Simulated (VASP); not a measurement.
# MgS (Fm-3m) in VASP: a series of runs

MgS is run at these levels: r2SCAN; tasks: single point.

All numbers are computed with VASP 6.6.1; they aren't measurements. Logs are shortened: lines on timing, memory, paths and dates and some standing lists are left out, and cuts for length are marked.

### Step 1. The cell of the first run

It takes space group Fm-3m (No. 225, cubic). Conventional cell: a = 5.204 Å, b = 5.204 Å, c = 5.204 Å, α = 90.00°, β = 90.00°, γ = 90.00°. Mg (site symmetry m-3m) has 6 S at 2.60 Å within 3.4 Å. S (site symmetry m-3m) has 6 Mg at 2.60 Å within 3.4 Å.

### Step 2. Single point, r2SCAN

The input, POSCAR:

```
MgS
1.0
    0.0000000000      2.6017870214      2.6017870214
    2.6017870214      0.0000000000      2.6017870214
    2.6017870214      2.6017870214      0.0000000000
Mg S
1 1
Direct
    0.0000000000      0.0000000000      0.0000000000
    0.5000000000      0.5000000000      0.5000000000
```

The input, INCAR.step1:

```
SYSTEM = MgS
PREC = Accurate
ENCUT = 660
ISMEAR = 0
SIGMA = 0.02
LREAL = .FALSE.
LASPH = .TRUE.
NELM = 120
NBANDS = 11
GGA = PE
ALGO = Normal
EDIFF = 1E-5
LWAVE = .TRUE.
LCHARG = .FALSE.
GGA_COMPAT = .FALSE.
```

The input, INCAR.step2:

```
SYSTEM = MgS
PREC = Accurate
ENCUT = 660
EDIFF = 1E-6
ISMEAR = 0
SIGMA = 0.02
LREAL = .FALSE.
LASPH = .TRUE.
NELM = 120
ALGO = Normal
ISIF = 2
LWAVE = .FALSE.
LCHARG = .FALSE.
METAGGA = R2SCAN
LMIXTAU = .TRUE.
NBANDS = 11
ISTART = 1
GGA_COMPAT = .FALSE.
```

The input, KPOINTS:

```
Automatic mesh
0
G
  6 6 6
  0 0 0
```

Potentials or basis: VASP PAW PBE potentials, release 64 (Mg, S).

Launch:

```
> cat potpaw_PBE.64/Mg/POTCAR potpaw_PBE.64/S/POTCAR > POTCAR
> cp INCAR.step1 INCAR
> mpirun -np 1 vasp_std > vasp.out
> cp INCAR.step2 INCAR
> mpirun -np 1 vasp_std > vasp.out
```

OUTCAR:

```text
SYSTEM = MgS
   PREC = Accurate
   ENCUT = 660
   EDIFF = 1E-6
   ISMEAR = 0
   LREAL = .FALSE.
   LASPH = .TRUE.
   NELM = 120
   ISIF = 2
   METAGGA = R2SCAN
   ISTART = 1

 ion  position               nearest neighbor table
   1  0.000  0.000  0.000-   2 2.60   2 2.60   2 2.60   2 2.60   2 2.60   2 2.60
   2  0.500  0.500  0.500-   1 2.60   1 2.60   1 2.60   1 2.60   1 2.60   1 2.60

  LATTYP: Found a face centered cubic cell.
 ALAT       =     5.2035740428

  Lattice vectors:

 A1 = (   0.0000000000,   2.6017870214,   2.6017870214)
 A2 = (   2.6017870214,   0.0000000000,   2.6017870214)
 A3 = (   2.6017870214,   2.6017870214,   0.0000000000)

Analysis of symmetry for initial positions (statically):
=====================================================================
 Subroutine PRICEL returns:
 Original cell was already a primitive cell.

 Routine SETGRP: Setting up the symmetry group for a
 face centered cubic supercell.

 Subroutine GETGRP returns: Found 48 space group operations
 (whereof 48 operations were pure point group operations)
 out of a pool of 48 trial point group operations.

The static configuration has the point symmetry O_h .

Analysis of symmetry for dynamics (positions and initial velocities):
=====================================================================
 Subroutine PRICEL returns:
 Original cell was already a primitive cell.

 Routine SETGRP: Setting up the symmetry group for a
 face centered cubic supercell.

 Subroutine GETGRP returns: Found 48 space group operations
 (whereof 48 operations were pure point group operations)
 out of a pool of 48 trial point group operations.

The dynamic configuration has the point symmetry O_h .

 Subroutine INISYM returns: Found 48 space group operations
 (whereof 48 operations are pure point group operations),
 and found     1 'primitive' translations

----------------------------------------------------------------------------------------

                                     Primitive cell

  volume of cell :      35.2245

  direct lattice vectors                    reciprocal lattice vectors
     0.000000000  2.601787021  2.601787021    -0.192175607  0.192175607  0.192175607
     2.601787021  0.000000000  2.601787021     0.192175607 -0.192175607  0.192175607
     2.601787021  2.601787021  0.000000000     0.192175607  0.192175607 -0.192175607

  length of vectors
     3.679482492  3.679482492  3.679482492     0.332857915  0.332857915  0.332857915

[... 78 lines left out ...]
   ISYM   =      2    0-nonsym 1-usesym 2-fastsym
   POTIM  = 0.5000    time-step for ionic-motion
   TEBEG  =    0.0;   TEEND  =   0.0 temperature during run
   PSTRESS=    0.0 pullay stress
   NELECT =       8.0000    total number of electrons
   NUPDOWN=      -1.0000    fix difference up-down
   EMIN   =  10.00;   EMAX   =-10.00  energy-range for DOS
   EFERMI =   0.00;   METHOD = LEGACY
   ISMEAR =     0;   SIGMA  =   0.02  broadening in eV -4-tet -1-fermi 0-gaus
   EFERMI_NEDOS =   21; number of points for ismear=-14 and -15
   IALGO  =     38    algorithm
   IMIX   =      4    mixing-type and parameters
     AMIX     =   0.40;   BMIX     =  1.00
     AMIX_MAG =   1.60;   BMIX_MAG =  1.00
  volume/ion in A,a.u.               =      17.61       118.85
  Fermi-wavevector in a.u.,A,eV,Ry     =   0.998826  1.887507 13.573893  0.997653
  Thomas-Fermi vector in A             =   2.131075
   LORBIT       =      0    0 simple, 1 ext, 2 COOP (PROOUT), +10 PAW based schemes
   METAGGA = R2SCAN    functional components
   LHFCALC =     F    Hartree Fock is set to
   AEXX    =    0.0000 exact exchange contribution
   IVDW    =     0    specifies the selected vdW correction
   LEPSILON=     F    determine dielectric tensor
   LRPA    =     F    only Hartree local field effects (RPA)
 non-spin polarized calculation
 Gauss-broadening in eV      SIGMA  =   0.02
  energy-cutoff  :      660.00
  volume of cell :       35.22
 maximum number of plane-waves:      1380
   NGX = 15   NGY = 15   NGZ = 15

 number of electron       8.0000001 magnetization

 Free energy of the ion-electron system (eV)
  ---------------------------------------------------
  ext. energy  EPLUGINS =         0.00000000
  ---------------------------------------------------
  free energy    TOTEN  =       -15.50935535 eV

  energy without entropy =      -15.50935535  energy(sigma->0) =      -15.50935535

 E-fermi :   3.6362     XC(G=0): -10.0887

 val. band max:        3.4930711395   @ k =   0.0000   0.0000   0.0000
 cond. band min:       6.9245585033   @ k =   0.5000   0.5000   0.0000
 fundamental gap:      3.4314873638
 Fermi energy:         3.6362306025

 k-point     1 :       0.0000    0.0000    0.0000
  band No.  band energies     occupation
      1      -9.6890      2.00000
      2       3.4931      2.00000
      3       3.4931      2.00000
      4       3.4931      2.00000
      5       8.1054      0.00000
      6      12.0226      0.00000
      7      12.0226      0.00000
      8      12.0226      0.00000
      9      14.4325      0.00000
     10      14.4325      0.00000
     11      17.0347      0.00000
[... 197 lines left out ...]
 k-point    16 :      -0.3333    0.5000    0.1667
  band No.  band energies     occupation
      1      -7.9391      2.00000
      2      -0.3232      2.00000
      3       0.8695      2.00000
      4       1.2814      2.00000
      5       8.5446      0.00000
      6      10.3005      0.00000
      7      13.4150      0.00000
      8      14.0990      0.00000
      9      18.4675      0.00000
     10      19.6476      0.00000
     11      19.9343      0.00000

------------------------ aborting loop because EDIFF is reached ----------------------------------------

  FORCE on cell =-STRESS in cart. coord.  units (eV):
  Direction    XX          YY          ZZ          XY          YZ          ZX
  --------------------------------------------------------------------------------------
  -------------------------------------------------------------------------------------
  Total       -0.0995149     -0.0995149     -0.0995149     -0.0000000     -0.0000000      0.0000000
  in kB       -4.5264072     -4.5264072     -4.5264072     -0.0000000     -0.0000000      0.0000000
  external PRESSURE =      -4.5264072 kB  Pullay stress =       0.0000000 kB

 VOLUME and BASIS-vectors are now :
 -----------------------------------------------------------------------------
  energy-cutoff  :      660.00
  volume of cell :       35.22
      direct lattice vectors                 reciprocal lattice vectors
     0.000000000  2.601787021  2.601787021    -0.192175607  0.192175607  0.192175607
     2.601787021  0.000000000  2.601787021     0.192175607 -0.192175607  0.192175607
     2.601787021  2.601787021  0.000000000     0.192175607  0.192175607 -0.192175607

 POSITION                                       TOTAL-FORCE (eV/Angst)
 -----------------------------------------------------------------------------------
      0.00000      0.00000      0.00000         0.000000     -0.000000      0.000000
      2.60179      2.60179      2.60179        -0.000000      0.000000     -0.000000
 -----------------------------------------------------------------------------------
    total drift:                               -0.000000     -0.000000      0.000000

  FREE ENERGIE OF THE ION-ELECTRON SYSTEM (eV)
  ---------------------------------------------------
  free  energy   TOTEN  =       -15.5093553543 eV

  energy  without entropy=      -15.5093553543  energy(sigma->0) =      -15.50935535
```

OSZICAR.step1:

```text
N       E                     dE             d eps       ncg     rms          rms(c)
DAV:   1     0.285548964273E+02    0.28555E+02   -0.43024E+03   368   0.739E+02
DAV:   2    -0.715635656697E+01   -0.35711E+02   -0.33884E+02   484   0.109E+02
DAV:   3    -0.889547938561E+01   -0.17391E+01   -0.17334E+01   435   0.260E+01
DAV:   4    -0.890666142423E+01   -0.11182E-01   -0.11180E-01   427   0.239E+00
DAV:   5    -0.890676128242E+01   -0.99858E-04   -0.99853E-04   421   0.230E-01    0.441E+00
DAV:   6    -0.854028021816E+01    0.36648E+00   -0.78324E-01   388   0.351E+00    0.344E+00
DAV:   7    -0.849982577758E+01    0.40454E-01   -0.21671E-01   406   0.203E+00    0.228E+00
DAV:   8    -0.849994785584E+01   -0.12208E-03   -0.14874E-02   376   0.749E-01    0.102E+00
DAV:   9    -0.849965188867E+01    0.29597E-03   -0.79916E-04   412   0.165E-01    0.357E-01
DAV:  10    -0.849966895774E+01   -0.17069E-04   -0.23455E-04   388   0.708E-02    0.436E-02
DAV:  11    -0.849966555468E+01    0.34031E-05   -0.22287E-05   368   0.210E-02
   1 F= -.84996656E+01 E0= -.84996656E+01  d E =-.217966E-34
```

It took 31 s on 1 thread of Intel Xeon 8481C, shared host; peak memory 0.19 GiB.

What came out:

| Quantity | Value |
| --- | --- |
| Free energy | -15.5094 eV |
| Pressure | -0.5 GPa |
| Band gap on the k mesh | 3.43 eV (least direct gap 4.61 eV) |

Caveat: the PAW data sets were made with another functional, which shifts forces and pressure a little. A k mesh can miss the band edges.

### Step 3. Single point, r2SCAN

This run uses another cell than the first one, of 17.58 Å³/atom.

The input, POSCAR:

```
MgS
1.0
    0.0000000000      2.6000000000      2.6000000000
    2.6000000000      0.0000000000      2.6000000000
    2.6000000000      2.6000000000      0.0000000000
Mg S
1 1
Direct
    0.0000000000      0.0000000000      0.0000000000
    0.5000000000      0.5000000000      0.5000000000
```

The input, INCAR.step1:

```
PREC = Accurate ; ENCUT = 660
ISMEAR = 0 ; SIGMA = 0.1
LREAL = False ; LASPH = True
NELM = 120 ; NBANDS = 11
GGA = PE ; ALGO = Normal
EDIFF = 1E-5 ; LWAVE = True
LCHARG = False ; GGA_COMPAT = False
```

The input, INCAR.step2:

```
PREC = Accurate ; ENCUT = 660
EDIFF = 1E-6 ; ISMEAR = 0
SIGMA = 0.1 ; LREAL = False
LASPH = True ; NELM = 120
ALGO = Normal ; ISIF = 2
LWAVE = False ; LCHARG = True
METAGGA = R2SCAN ; LMIXTAU = True
LELF = True ; LVHAR = True
NBANDS = 11 ; ISTART = 1
GGA_COMPAT = False
```

The input, KPOINTS:

```
regular mesh
0
Gamma
  6 6 6
```

Potentials or basis: VASP PAW PBE potentials, release 64 (Mg, S).

Launch:

```
> cat potpaw_PBE.64/Mg/POTCAR potpaw_PBE.64/S/POTCAR > POTCAR
> cp INCAR.step1 INCAR
> mpirun -np 1 vasp_std > vasp.out
> cp INCAR.step2 INCAR
> mpirun -np 1 vasp_std > vasp.out
```

Wall time 38 s (1 thread of Intel Xeon (Emerald Rapids), shared host); peak memory 0.19 GiB.

Results (log left out):

```yaml
Free_energy: -15.5095 eV
Pressure: -0.3 GPa
Band_gap_on_the_k_mesh: 3.44 eV (least direct gap 4.63 eV)
```

Levels at points of the mesh, in eV from the valence-band top:
| k point | band 2 | band 3 | band 4 | band 5 | band 6 | band 7 |
| --- | --- | --- | --- | --- | --- | --- |
| (0.00, 0.00, 0.00) | 0.00 | 0.00 | 0.00 | 4.63 | 8.53 | 8.53 |
| (0.50, 0.00, 0.00) | -4.89 | -0.62 | -0.62 | 5.22 | 7.50 | 7.50 |
| (0.50, 0.50, 0.00) | -4.28 | -1.73 | -1.73 | 3.44 | 4.92 | 13.16 |

Caveat: the PAW data sets were made with another functional, which shifts forces and pressure a little.
